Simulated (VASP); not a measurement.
The system is CaSi2Sb2.

```
CELL_PARAMETERS angstrom
4.09462 0.00000 0.00000
-2.04731 3.54604 0.00000
0.00000 0.00000 7.26814
ATOMIC_POSITIONS crystal
Ca 0.00000 0.00000 0.00000
Si 0.33333 0.66667 0.29101
Si 0.66667 0.33333 0.70899
Sb 0.33333 0.66667 0.62565
Sb 0.66667 0.33333 0.37435
```

The cell was built from a structure type or drawn by symmetry, and may not be a known phase.

```yaml
Program: VASP 6.6.1
Task: relaxation of cell and atoms
Functional: PBE
Potentials_or_basis: VASP PAW PBE potentials, release 64 (Ca_sv, Si, Sb)
Cutoff: 600 eV
k_mesh: 6 × 6 × 4
Occupations: gaussian, width 0.1 eV
Spin: no spin polarisation
```

At the start: pressure 29.9 GPa; volume 21.11 Å³/atom.

Where does the relaxation end?

Over 28 steps the energy falls by 833.6 meV/atom and the volume is 25.62 Å³/atom (+21.4 %); space group P-3m1 (No. 164, to 0.1 Å) before and after.

The path:
| step | energy change (eV) | largest force (eV/Å) | pressure (GPa) | volume (Å³) |
| --- | --- | --- | --- | --- |
| 1 | 0.0000 | 3.8338 | 29.94 | 105.53 |
| 2 | -2.5470 | 0.2465 | -6.63 | 177.86 |
| 3 | -3.3954 | 0.5809 | -0.75 | 144.63 |
| 4 | -3.3952 | 0.5583 | -1.02 | 145.50 |
| 5 | -3.4733 | 0.4934 | -0.79 | 143.16 |
| 6 | -3.6472 | 0.2943 | 0.05 | 136.14 |
| 7 | -3.7650 | 0.1517 | 3.45 | 122.07 |
| 8 | -3.8074 | 0.2401 | 3.13 | 122.27 |
| 9 | -3.9273 | 0.3713 | 2.45 | 122.74 |
| 10 | -4.0778 | 0.4175 | 1.56 | 123.03 |
| 11 | -4.0995 | 0.3801 | 0.79 | 124.82 |
| 12 | -4.1140 | 0.3328 | -0.41 | 127.96 |
| 13 | -4.1252 | 0.2660 | -0.35 | 127.91 |
| 14 | -4.1367 | 0.1544 | -0.15 | 127.77 |
| 15 | -4.1426 | 0.1315 | 0.05 | 127.34 |
| 16 | -4.1462 | 0.0983 | 0.38 | 126.70 |
| 17 | -4.1490 | 0.0731 | 0.01 | 127.69 |
| 18 | -4.1493 | 0.0618 | -0.17 | 128.19 |
| 19 | -4.1513 | 0.0781 | -0.17 | 128.20 |
| 20 | -4.1548 | 0.1445 | -0.13 | 128.22 |
| 21 | -4.1537 | 0.1435 | 0.08 | 128.23 |
| 22 | -4.1559 | 0.1730 | -0.07 | 128.23 |
| 23 | -4.1571 | 0.1694 | -0.06 | 128.20 |
| 24 | -4.1602 | 0.1497 | -0.03 | 128.12 |
| 25 | -4.1635 | 0.0837 | 0.03 | 127.96 |
| 26 | -4.1657 | 0.0709 | -0.02 | 127.99 |
| 27 | -4.1681 | 0.0246 | -0.13 | 128.10 |
| 28 | -4.1681 | 0.0323 | -0.12 | 128.08 |

Final structure:
```
CELL_PARAMETERS angstrom
4.95989 0.00000 0.00000
-2.47994 4.29539 0.00000
0.00000 0.00000 6.01195
ATOMIC_POSITIONS crystal
Ca 0.00000 0.00000 0.00000
Si 0.33333 0.66667 0.25651
Si 0.66667 0.33333 0.74349
Sb 0.33333 0.66667 0.72340
Sb 0.66667 0.33333 0.27660
```

Caveat: the volume moved by over 15 % at a fixed basis, so the end points are rough.

Cost: the PBE cell relaxation behind this (5 atoms in its input) took 20 min of wall time on one MPI rank of Intel Xeon Platinum 8488C (Sapphire Rapids). The command was `mpirun -np 1 vasp_std > vasp.out`. The host was shared with other jobs.
